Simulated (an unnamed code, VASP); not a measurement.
**Two plane-wave programs on MgF2**

```
Mg F
1.0
     4.63829    0.00000    0.00000
     0.00000    4.63829    0.00000
     0.00000    0.00000    3.06256
Mg F
2 4
Direct
  0.00000 0.00000 0.00000
  0.50000 0.50000 0.50000
  0.30339 0.30339 0.00000
  0.19661 0.80339 0.50000
  0.69661 0.69661 0.00000
  0.80339 0.19661 0.50000
```

Alike in both runs: functional PBEsol; k mesh 6 × 6 × 8; occupations gaussian, width 0.02 eV; no spin polarisation.

The unnamed code relaxed the structure, and its values are those at the end. VASP's run is a single point on that final structure, the one shown.

|  | VASP | unnamed code |
| --- | --- | --- |
| version | VASP 6.6.1 | unnamed code |
| potentials or method | VASP PAW PBE potentials, release 64 (Mg_sv, F) | scalar-relativistic, plane waves, PAW |
| plane-wave cutoff (eV) | 840 | 420 |
| valence electrons in the cell | 48 | 48 |

```tsv
	VASP	unnamed code	unnamed code less VASP
gap on the k mesh at the Fermi level (eV)	6.88	6.89	+0.014
least direct gap on the mesh (eV)	6.88	6.89	+0.014
pressure (GPa)	0.1	0.0	-0.10
rms of the force components (eV/Å)	0.004	0.000	-0.0041
```

VASP's potentials were made for PBE, not for PBEsol. With one functional, cell and mesh, what is left measures potentials, basis and numerics.

Time and hardware:

|  | unnamed code | VASP |
| --- | --- | --- |
| wall time | 15 s | not given |
| run on | 2 threads | 1 core |
| processor | Intel Xeon Platinum 8375C (Ice Lake) | Intel Xeon Platinum 8375C (Ice Lake) |
| launch command | `dft run input.yaml --threads 2 --pin off --max-ram 5120MiB --backend cpu --events-out ev --progress --plain --runs-dir out` | `mpirun -np 1 vasp_std > vasp.out` |

Each run was timed once on a host shared with other jobs, which can slow it. The unnamed code's time covers its whole relaxation, of 7 steps. The unnamed code was a development build. These times show the scale of the cost.
